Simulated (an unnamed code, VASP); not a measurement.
**Mo2Ir: VASP beside the unnamed code**

Contents of INCAR:

```
SYSTEM = Mo2Ir
PREC = Accurate
ENCUT = 500
EDIFF = 1E-7
ISMEAR = 0
SIGMA = 0.1
LREAL = .False.
LASPH = .True.
NELM = 120
ALGO = Normal
ISIF = 3
LWAVE = .False.
LCHARG = .False.
GGA = PE
IBRION = 2
NSW = 90
EDIFFG = -0.04
GGA_COMPAT = .False.
NELMIN = 4
```

KPOINTS

```
regular mesh
0
Gamma
  6 6 6
  0 0 0
```

The input POSCAR:

```
Mo2Ir
1.0
    4.4101918224      0.0000000000      0.0000000000
   -2.2050959112      3.8193381538      0.0000000000
    0.0000000000      0.0000000000      2.7399984647
Mo Ir
2 1
Direct
    0.3333333333      0.6666666667      0.5000000000
    0.6666666667      0.3333333333      0.5000000000
    0.0000000000      0.0000000000      0.0000000000
```

Input for the unnamed code:

```yaml
crystal:
  lattice:
    - [4.4101918224, 0.0, 0.0]
    - [-2.2050959112, 3.8193381538, 0.0]
    - [0.0, 0.0, 2.7399984647]
  atoms:
    - { symbol: Mo, position: [0.3333333333, 0.6666666667, 0.5] }
    - { symbol: Mo, position: [0.6666666667, 0.3333333333, 0.5] }
    - { symbol: Ir, position: [0.0, 0.0, 0.0] }
basis:
  ecutwfc: 420
kpoints:
  mp_grid: { grid: [6, 6, 6] }
hamiltonian:
  xc: pbe
scf:
  occupations: { method: gaussian, width: 0.1 }
  lower_state_search: "off"
output:
  forces: true
  stress: true
  eigenvalues: true
relax:
  adjacent_minimum: "off"
  f_tol: 0.04
  max_steps: 70
  cell: { stress_tol: 0.4 }
```

Alike in both runs: task relaxation of cell and atoms; functional PBE; k mesh 6 × 6 × 6; occupations gaussian, width 0.1 eV; no spin polarisation.

|  | VASP | unnamed code |
| --- | --- | --- |
| version | VASP 6.6.1 | unnamed code |
| potentials or method | VASP PAW PBE potentials, release 64 (Mo_sv, Ir) | scalar-relativistic, plane waves, PAW |
| plane-wave cutoff (eV) | 500 | 420 |
| valence electrons in the cell | 37 | 45 |

```csv
,VASP,unnamed code,unnamed code less VASP
"gap on the k mesh at the Fermi level, each at its own relaxed structure (eV)",none,none,-
relaxed volume (Å³/atom),15.41,15.36,-0.044
relaxed length of the cell vector where the two differ most in proportion (Å),2.720,2.718,-0.0027
```

A gap of «none» marks a metal or a gap that the smearing closes. VASP's potentials hold 37 valence electrons a cell and the unnamed code's 45, so a difference there can come from the potentials and not from the codes.

The k mesh is coarse, so the values compare programs but aren't converged. Spin-orbit coupling is off throughout.

How long it took:

|  | VASP | unnamed code |
| --- | --- | --- |
| wall time | not given | 12 s |
| run on | 1 core | 1 thread |
| processor | Intel Xeon 8259CL | Arm Neoverse V1 |
| launch command | `mpirun -np 1 vasp_std > vasp.out` | `dft run input.yaml --threads 1 --pin off --max-ram 2560MiB --backend cpu --events-out ev --progress --plain --runs-dir out` |

Each time is that of a single run on a shared host, so it is rough. The unnamed code's time covers its whole relaxation, of 5 steps. The unnamed code was a development build. These times show the scale of the cost.
